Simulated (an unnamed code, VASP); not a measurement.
**One calculation of B, two programs**

```
B
1.0
    -4.47535    4.64925    0.76889
     4.64925   -4.47535    0.76889
     1.99125    1.99125   -0.45038
B
2
Direct
  0.08899 0.91101 0.00000
  0.66101 0.33899 0.50000
```

Alike in both runs: task single point; functional BLYP; k mesh 22 × 22 × 12; occupations fermi-dirac, width 0.1 eV; no spin polarisation.

|  | VASP | unnamed code |
| --- | --- | --- |
| version | VASP 6.6.1 | unnamed code |
| potentials or method | VASP PAW PBE potentials, release 64 (B) | plane waves (420 eV) with PAW, scalar-relativistic |
| plane-wave cutoff (eV) | 520 | 420 |
| valence electrons in the cell | 6 | 6 |

VASP gave:

```
pressure (GPa)                                                : 9.2
traceless stress, the component that is largest in VASP (GPa) : 10.63
```

Problem. Estimate the unnamed code's values.

Solution. Pressure (GPa): 9.3; traceless stress, the component that is largest in VASP (GPa): 11.02.

VASP's potentials were made for PBE, not for BLYP. The unnamed code's warnings: structure snapped to symmetry.

Run times:

|  | VASP | unnamed code |
| --- | --- | --- |
| wall time | not given | 11 s |
| run on | 1 core | 2 threads |
| processor | Intel Xeon 8259CL | Arm Neoverse V1 |
| launch command | `mpirun -np 1 vasp_std > vasp.out` | not recorded |

Each time is that of a single run on a shared host, so it is rough. A run may also have computed things that aren't shown. The unnamed code was a development build.
